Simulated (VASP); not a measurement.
Set up this calculation in VASP 6.6.1, as the native input.

* Task: single point
* Functional: PBEsol
* Potentials or basis: VASP PAW PBE potentials, release 64 (V_sv, Au)
* Cutoff: 520 eV
* k mesh: 14 × 14 × 14
* Occupations: gaussian, width 0.05 eV
* Spin: collinear spin, ferromagnetic start
* Starting moments: [0.05, 0.0] μB
* Dipole correction: no
* Further INCAR settings: ALGO = Normal; EDIFF = 1e-07; NBANDS = 23

The structure of VAu lies in POSCAR:

```
VAu
1.0
    1.3802760729      0.7969027622      4.5685450492
   -1.3802760729      0.7969027622      4.5685450492
    0.0000000000     -1.5938055245      4.5685450492
V Au
1 1
Direct
    0.5058370152      0.5058370152      0.5058370152
    0.0000000000      0.0000000000      0.0000000000
```

This cell differs from its parent crystal: atom 1 (V) moved 0.08 Å along z.

The input as run:

INCAR

```
PREC = Accurate ; ENCUT = 520
EDIFF = 1E-7 ; ISMEAR = 0
SIGMA = 0.05 ; LREAL = False
LASPH = True ; NELM = 150
ALGO = Normal ; ISIF = 2
LWAVE = False ; LCHARG = False
ISPIN = 2 ; MAGMOM = 0.05 0
LORBIT = 11 ; LMAXMIX = 4
GGA = PS ; NBANDS = 23
```

KPOINTS

```
Automatic mesh
0
Gamma
  14 14 14
```

Potentials or basis: VASP PAW PBE potentials, release 64 (V_sv, Au).

The run is started by

```bash
$ cat potpaw_PBE.64/V_sv/POTCAR potpaw_PBE.64/Au/POTCAR > POTCAR
$ mpirun -np 1 vasp_std > vasp.out
```

Results of the run:

| Item | Value |
| --- | --- |
| Pressure | 0.5 GPa |
| Largest force | 0.602 eV/Å |
| Band gap on the k mesh | zero (filled and empty bands overlap) |
| Net moment | 0.00 μB per cell |
| Valence electrons inside the program's atomic spheres | V 11.46; Au 9.84 |

Caveat: the cell differs from its parent crystal (atom 1 (V) moved 0.08 Å along z); the PAW data sets were made with another functional, which shifts forces and pressure a little; spin-orbit coupling is left out, which moves the levels of the heavy elements.

It took 9.7 min on 1 thread of Intel(R) Xeon(R) Platinum 8259CL CPU @ 2.50GHz (Skylake/Cascade Lake), on a shared host, peak memory 0.47 GiB.
